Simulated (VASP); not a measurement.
# SrB17N18 (a cell with a defect) in VASP: further runs

The runs below take SrB17N18 (a cell with a defect) through single point, relaxation of the atoms, with PBE.

All numbers are computed with VASP 6.6.1; they aren't measurements. Logs are shortened: lines on timing, memory, paths and dates and some standing lists are left out, and cuts for length are marked.

### Step 1. The cell of the first run

The cell holds a defect, 36 atoms: a = 7.495 Å, b = 7.495 Å, c = 6.636 Å, α = 90.00°, β = 90.00°, γ = 120.00°.

### Step 2. Single point, PBE, collinear spin

Contents of INCAR:

```
SYSTEM = SrB17N18
  PREC = Accurate
  ENCUT = 520
  EDIFF = 1E-6
  ISMEAR = -1
  SIGMA = 0.01
  LREAL = Auto
  LASPH = .TRUE.
  NELM = 150
  ALGO = Normal
  ISIF = 2
  LWAVE = .FALSE.
  LCHARG = .TRUE.
  ISPIN = 2
  MAGMOM = 1 0 0 0 0 0 0 0 0 0 0 0 0 0 0 0 0 0 0 0 0 0 0 0 0 0 0 0 0 0 0 0 0 0 0 0
  LORBIT = 11
  GGA = PE
  LELF = .TRUE.
  LVHAR = .TRUE.
  NBANDS = 104
```

Contents of KPOINTS:

```
regular mesh
0
G
  3 3 3
  0 0 0
```

Contents of POSCAR:

```
SrB17N18
1.0
    7.4947200001      0.0000000000      0.0000000000
   -3.7473600000      6.4906179143      0.0000000000
    0.0000000000      0.0000000000      6.6357000000
Sr B N
1 17 18
Direct
    0.1111111111      0.2222222222      0.2500000000
    0.1109389686      0.5668887397      0.2500000000
    0.1109389686      0.8773835623      0.2500000000
    0.4559497711      0.2223943647      0.2500000000
    0.4559497711      0.5668887397      0.2500000000
    0.4444444444      0.8888888889      0.2500000000
    0.7664445937      0.2223943647      0.2500000000
    0.7777777778      0.5555555556      0.2500000000
    0.7664445937      0.8773835623      0.2500000000
    0.2230349736      0.1102983598      0.7500000000
    0.2230349736      0.4460699471      0.7500000000
    0.2225287214      0.7779310273      0.7500000000
    0.5554023060      0.1108046120      0.7500000000
    0.5557861515      0.4445597424      0.7500000000
    0.5554023060      0.7779310273      0.7500000000
    0.8872633862      0.1102983598      0.7500000000
    0.8887735909      0.4445597424      0.7500000000
    0.8887735909      0.7775471818      0.7500000000
    0.1111111111      0.2222222222      0.7500000000
    0.1110167973      0.5556062856      0.7500000000
    0.1110167973      0.8887438450      0.7500000000
    0.4445894883      0.2223165360      0.7500000000
    0.4445894883      0.5556062856      0.7500000000
    0.4444444444      0.8888888889      0.7500000000
    0.7777270477      0.2223165360      0.7500000000
    0.7777777778      0.5555555556      0.7500000000
    0.7777270477      0.8887438450      0.7500000000
    0.2580929052      0.0752404281      0.2500000000
    0.2580929052      0.5161858104      0.2500000000
    0.2229768177      0.7781550755      0.2500000000
    0.5551782578      0.1103565157      0.2500000000
    0.5561033838      0.4447183586      0.2500000000
    0.5551782578      0.7781550755      0.2500000000
    0.8171475230      0.0752404281      0.2500000000
    0.8886149748      0.4447183586      0.2500000000
    0.8886149748      0.7772299495      0.2500000000
```

Potentials or basis: VASP PAW PBE potentials, release 64 (Sr_sv, B, N).

Run with:

```sh
$ cat potpaw_PBE.64/Sr_sv/POTCAR potpaw_PBE.64/B/POTCAR potpaw_PBE.64/N/POTCAR > POTCAR
$ mpirun -np 1 vasp_std > vasp.out
```

OUTCAR:

```text
SYSTEM = SrB17N18
   PREC = Accurate
   ENCUT = 520
   EDIFF = 1E-6
   ISMEAR = -1
   LREAL = Auto
   LASPH = .TRUE.
   NELM = 150
   ISIF = 2
   ISPIN = 2
   LORBIT = 11
   GGA = PE

 ion  position               nearest neighbor table
   1  0.111  0.222  0.250-  34 1.91  29 1.91  28 1.91   3 2.58   9 2.58   7 2.58   2 2.58   5 2.58
                             4 2.58  36 2.89  35 2.89  32 2.89  19 3.32  19 3.32  11 3.62  11 3.62
   2  0.111  0.567  0.250-  29 1.33  30 1.37  35 1.45   1 2.58
   3  0.111  0.877  0.250-  28 1.33  30 1.37  36 1.45   1 2.58
   4  0.456  0.222  0.250-  28 1.33  31 1.37  32 1.45   1 2.58
   5  0.456  0.567  0.250-  29 1.33  33 1.37  32 1.45   1 2.58
   6  0.444  0.889  0.250-  30 1.44  31 1.44  33 1.44
   7  0.766  0.222  0.250-  34 1.33  31 1.37  35 1.45   1 2.58
   8  0.778  0.556  0.250-  36 1.44  35 1.44  32 1.44
   9  0.766  0.877  0.250-  34 1.33  33 1.37  36 1.45   1 2.58
  10  0.223  0.110  0.750-  22 1.44  21 1.44  19 1.45   1 3.62   1 3.62
  11  0.223  0.446  0.750-  23 1.44  20 1.44  19 1.45   1 3.62   1 3.62
  12  0.223  0.778  0.750-  24 1.44  20 1.44  21 1.44
  13  0.555  0.111  0.750-  24 1.44  22 1.44  25 1.44
  14  0.556  0.445  0.750-  26 1.44  22 1.44  23 1.44
  15  0.555  0.778  0.750-  24 1.44  23 1.44  27 1.44
  16  0.887  0.110  0.750-  25 1.44  27 1.44  19 1.45   1 3.62   1 3.62
  17  0.889  0.445  0.750-  26 1.44  25 1.44  20 1.44
  18  0.889  0.778  0.750-  26 1.44  27 1.44  21 1.44
[... 4 lines left out ...]
  23  0.445  0.556  0.750-  11 1.44  14 1.44  15 1.44
  24  0.444  0.889  0.750-  12 1.44  13 1.44  15 1.44
  25  0.778  0.222  0.750-  16 1.44  17 1.44  13 1.44
  26  0.778  0.556  0.750-  18 1.44  17 1.44  14 1.44
  27  0.778  0.889  0.750-  16 1.44  18 1.44  15 1.44
  28  0.258  0.075  0.250-   3 1.33   4 1.33   1 1.91
  29  0.258  0.516  0.250-   2 1.33   5 1.33   1 1.91
  30  0.223  0.778  0.250-   2 1.37   3 1.37   6 1.44
  31  0.555  0.110  0.250-   4 1.37   7 1.37   6 1.44
  32  0.556  0.445  0.250-   8 1.44   5 1.45   4 1.45   1 2.89
  33  0.555  0.778  0.250-   5 1.37   9 1.37   6 1.44
  34  0.817  0.075  0.250-   9 1.33   7 1.33   1 1.91
  35  0.889  0.445  0.250-   8 1.44   2 1.45   7 1.45   1 2.89
  36  0.889  0.777  0.250-   8 1.44   3 1.45   9 1.45   1 2.89

  LATTYP: Found a hexagonal cell.
 ALAT       =     7.4947200001
 C/A-ratio  =     0.8853833098

  Lattice vectors:

 A1 = (   7.4947200001,   0.0000000000,   0.0000000000)
 A2 = (  -3.7473600000,   6.4906179143,   0.0000000000)
 A3 = (   0.0000000000,   0.0000000000,   6.6357000000)

Analysis of symmetry for initial positions (statically):
=====================================================================
 Subroutine PRICEL returns:
 Original cell was already a primitive cell.

 Routine SETGRP: Setting up the symmetry group for a
 hexagonal supercell.

 Subroutine GETGRP returns: Found 12 space group operations
 (whereof  2 operations were pure point group operations)
 out of a pool of 24 trial point group operations.

The static configuration has the point symmetry C_1h.
 The point group associated with its full space group is D_3h.

Analysis of symmetry for dynamics (positions and initial velocities):
=====================================================================
 Subroutine PRICEL returns:
 Original cell was already a primitive cell.

 Routine SETGRP: Setting up the symmetry group for a
 hexagonal supercell.

 Subroutine GETGRP returns: Found 12 space group operations
 (whereof  2 operations were pure point group operations)
 out of a pool of 24 trial point group operations.

The dynamic configuration has the point symmetry C_1h.
 The point group associated with its full space group is D_3h.

Analysis of structural, dynamic, and magnetic symmetry:
=====================================================================
 Subroutine PRICEL returns:
 Original cell was already a primitive cell.

 Routine SETGRP: Setting up the symmetry group for a
 hexagonal supercell.

 Subroutine GETGRP returns: Found 12 space group operations
 (whereof  2 operations were pure point group operations)
 out of a pool of 24 trial point group operations.

The overall configuration has the point symmetry C_1h.
 The point group associated with its full space group is D_3h.

 Subroutine INISYM returns: Found 12 space group operations
 (whereof  2 operations are pure point group operations),
 and found     1 'primitive' translations

[... 130 lines left out ...]
   ions per type =               1  17  18
   NGX,Y,Z   is equivalent  to a cutoff of  12.42, 12.42, 12.53 a.u.
   NGXF,Y,Z  is equivalent  to a cutoff of  24.84, 24.84, 25.05 a.u.
 SYSTEM =  SrB17N18
   PREC   = accura    normal or accurate (medium, high low for compatibility)
   ISTART =      0    job   : 0-new  1-cont  2-samecut
   ICHARG =      2    charge: 1-file 2-atom 10-const
   ISPIN  =      2    spin polarized calculation?
   LNONCOLLINEAR =      F non collinear calculations
   LSORBIT =      F    spin-orbit coupling
   LASPH  =      T    aspherical Exc in radial PAW
   ENCUT  =  520.0 eV  38.22 Ry    6.18 a.u.  13.94 13.94 12.34*2*pi/ulx,y,z
   NELM   =    150;   NELMIN=  2; NELMDL= -5     # of ELM steps
   EDIFF  = 0.1E-05   stopping-criterion for ELM
   LREAL  =      T    real-space projection
   EDIFFG = 0.1E-04   stopping-criterion for IOM
   NSW    =      0    number of steps for IOM
   IBRION =     -1    ionic relax: 0-MD 1-quasi-New 2-CG
   NFREE  =      0    steps in history (QN), initial steepest desc. (CG)
   ISIF   =      2    stress and relaxation
   ISYM   =      2    0-nonsym 1-usesym 2-fastsym
   POTIM  = 0.5000    time-step for ionic-motion
   TEBEG  =    0.0;   TEEND  =   0.0 temperature during run
   PSTRESS=    0.0 pullay stress
   NELECT =     151.0000    total number of electrons
   NUPDOWN=      -1.0000    fix difference up-down
   EMIN   =  10.00;   EMAX   =-10.00  energy-range for DOS
   EFERMI =   0.00;   METHOD = LEGACY
   ISMEAR =    -1;   SIGMA  =   0.01  broadening in eV -4-tet -1-fermi 0-gaus
   EFERMI_NEDOS =   21; number of points for ismear=-14 and -15
   IALGO  =     38    algorithm
   IMIX   =      4    mixing-type and parameters
     AMIX     =   0.40;   BMIX     =  1.00
     AMIX_MAG =   1.60;   BMIX_MAG =  1.00
  volume/ion in A,a.u.               =       8.97        60.51
  Fermi-wavevector in a.u.,A,eV,Ry     =   1.270841  2.401541 21.973896  1.615036
  Thomas-Fermi vector in A             =   2.403806
   LORBIT       =     11    0 simple, 1 ext, 2 COOP (PROOUT), +10 PAW based schemes
   GGA     = PE    functional components
   LHFCALC =     F    Hartree Fock is set to
   AEXX    =    0.0000 exact exchange contribution
   IVDW    =     0    specifies the selected vdW correction
   LEPSILON=     F    determine dielectric tensor
   LRPA    =     F    only Hartree local field effects (RPA)
 spin polarized calculation
  energy-cutoff  :      520.00
  volume of cell :      322.80
 maximum number of plane-waves:      8725
 NGX is ok and might be reduce to    56

 number of electron     150.9999982 magnetization       0.7778160

 Free energy of the ion-electron system (eV)
  ---------------------------------------------------
  ext. energy  EPLUGINS =         0.00000000
  ---------------------------------------------------
  free energy    TOTEN  =      -294.18561968 eV

  energy without entropy =     -294.18407915  energy(sigma->0) =     -294.18484942

 E-fermi :   5.4604     XC(G=0): -10.2296

 val. band max:        5.4603703688   @ k =   0.3333   0.3333   0.0000
 cond. band min:       5.4604324452   @ k =   0.3333   0.3333   0.3333
 fundamental gap:      0.0000620764
 Fermi energy:         5.4604114898

 spin component 1

 k-point     1 :       0.0000    0.0000    0.0000
  band No.  band energies     occupation
      1     -28.3402      1.00000
      2     -15.4660      1.00000
      3     -15.1263      1.00000
      4     -14.7071      1.00000
      5     -14.7071      1.00000
      6     -13.5880      1.00000
[... 529 lines left out ...]
     86       9.0247      0.00000
     87       9.1694      0.00000
 Fermi energy:         5.4604114898

 spin component 2

 k-point     1 :       0.0000    0.0000    0.0000
  band No.  band energies     occupation
      1     -28.2340      1.00000
      2     -15.4565      1.00000
      3     -15.0683      1.00000
      4     -14.5306      1.00000
      5     -14.5306      1.00000
      6     -13.5673      1.00000
[... 529 lines left out ...]
     86       9.0337      0.00000
     87       9.1738      0.00000
 [bands above 87 left out]

------------------------ aborting loop because EDIFF is reached ----------------------------------------

  FORCE on cell =-STRESS in cart. coord.  units (eV):
  Direction    XX          YY          ZZ          XY          YZ          ZX
  --------------------------------------------------------------------------------------
  -------------------------------------------------------------------------------------
  Total       85.8175845     85.8175845      5.2362251      0.0000000      0.0000000     -0.0000000
  in kB      425.9500454    425.9500454     25.9896658      0.0000000      0.0000000     -0.0000000
  external PRESSURE =     292.6299188 kB  Pullay stress =       0.0000000 kB

 VOLUME and BASIS-vectors are now :
 -----------------------------------------------------------------------------
  energy-cutoff  :      520.00
  volume of cell :      322.80
      direct lattice vectors                 reciprocal lattice vectors
     7.494720000  0.000000000  0.000000000     0.133427266  0.077034268  0.000000000
    -3.747360000  6.490617914  0.000000000     0.000000000  0.154068536  0.000000000
     0.000000000  0.000000000  6.635700000     0.000000000  0.000000000  0.150700002

 POSITION                                       TOTAL-FORCE (eV/Angst)
 -----------------------------------------------------------------------------------
      0.00000      1.44236      1.65892        -0.000000      0.000000     -0.000000
     -1.29288      3.67946      1.65892        -0.014648     -0.018603      0.000000
     -2.45642      5.69476      1.65892        -0.023435     -0.003384     -0.000000
      2.58382      1.44348      1.65892        -0.008787      0.021988     -0.000000
      1.29288      3.67946      1.65892         0.014648     -0.018603     -0.000000
     -0.00000      5.76944      1.65892        -0.000000      0.000000     -0.000000
[... 28 lines left out ...]
      4.99340      2.88650      1.65892        -0.006531      0.003771     -0.000000
      3.74736      5.04470      1.65892        -0.000000     -0.007542     -0.000000
 -----------------------------------------------------------------------------------
    total drift:                                0.000001      0.000032      0.000000

  FREE ENERGIE OF THE ION-ELECTRON SYSTEM (eV)
  ---------------------------------------------------
  free  energy   TOTEN  =      -294.1856196814 eV

  energy  without entropy=     -294.1840791515  energy(sigma->0) =     -294.18484942

 total charge

# of ion       s       p       d       tot
------------------------------------------
    1        2.101   5.953   1.069   9.123
    2        0.798   1.627   0.000   2.425
    3        0.798   1.627   0.000   2.425
    4        0.798   1.627   0.000   2.425
    5        0.798   1.627   0.000   2.425
    6        0.759   1.448   0.000   2.208
[... 28 lines left out ...]
   35        1.224   2.805   0.000   4.029
   36        1.224   2.805   0.000   4.029
--------------------------------------------------
tot         37.483  82.465   1.069 121.017

 magnetization (x)

# of ion       s       p       d       tot
------------------------------------------
    1       -0.001   0.057   0.099   0.155
    2       -0.000   0.004   0.000   0.004
    3       -0.000   0.004   0.000   0.004
    4       -0.000   0.004   0.000   0.004
    5       -0.000   0.004   0.000   0.004
    6       -0.001  -0.001   0.000  -0.002
[... 28 lines left out ...]
   35       -0.000   0.005   0.000   0.005
   36       -0.000   0.005   0.000   0.005
--------------------------------------------------
tot          0.014   0.613   0.099   0.727
```

Run time: 11 min. Hardware: 1 thread of Intel Xeon Platinum 8488C (Sapphire Rapids), shared host; peak memory 0.67 GiB.

Results:

| Quantity | Value |
| --- | --- |
| Free energy | -294.1856 eV |
| Pressure | 29.3 GPa |
| Largest force | 0.481 eV/Å |
| Net moment | 0.78 μB per cell |
| Site moments | Sr +0.15; B +0.00, -0.00 (each value once); N -0.00, +0.14, +0.04, +0.01 (each value once) μB |
| Valence electrons inside the program's atomic spheres | Sr 9.12; B 2.42, 2.21, 2.20, 2.19, 2.18 (each value once); N 4.01, 4.03, 4.18, 4.13 (each value once) |

Forces in eV/Å, atoms in the order of the input:
```
Sr   0.000  0.000  0.000
B   -0.015 -0.019  0.000
B   -0.023 -0.003  0.000
B   -0.009  0.022  0.000
B    0.015 -0.019  0.000
B    0.000  0.000  0.000
B    0.009  0.022  0.000
B    0.000  0.000  0.000
B    0.023 -0.003  0.000
B    0.001 -0.001  0.000
B    0.000  0.001  0.000
B    0.000  0.000  0.000
B    0.000  0.000  0.000
B    0.000  0.000  0.000
B    0.000  0.000  0.000
B   -0.001 -0.001  0.000
B    0.000  0.000  0.000
B    0.000  0.000  0.000
N    0.000  0.000  0.000
N    0.001 -0.001  0.000
N    0.000  0.001  0.000
N   -0.001  0.000  0.000
N   -0.001 -0.001  0.000
N    0.000  0.000  0.000
N    0.001  0.000  0.000
N    0.000  0.000  0.000
N    0.000  0.001  0.000
N    0.416 -0.240  0.000
N    0.000  0.481  0.000
N    0.013  0.007  0.000
N    0.000 -0.014  0.000
N    0.007  0.004  0.000
N   -0.013  0.007  0.000
N   -0.416 -0.240  0.000
N   -0.007  0.004  0.000
N    0.000 -0.008  0.000
```

Stress tensor (GPa, compression positive):
```
42.60  0.00  0.00
 0.00 42.60  0.00
 0.00  0.00  2.60
```

(Part 1 of 2 ends here.)
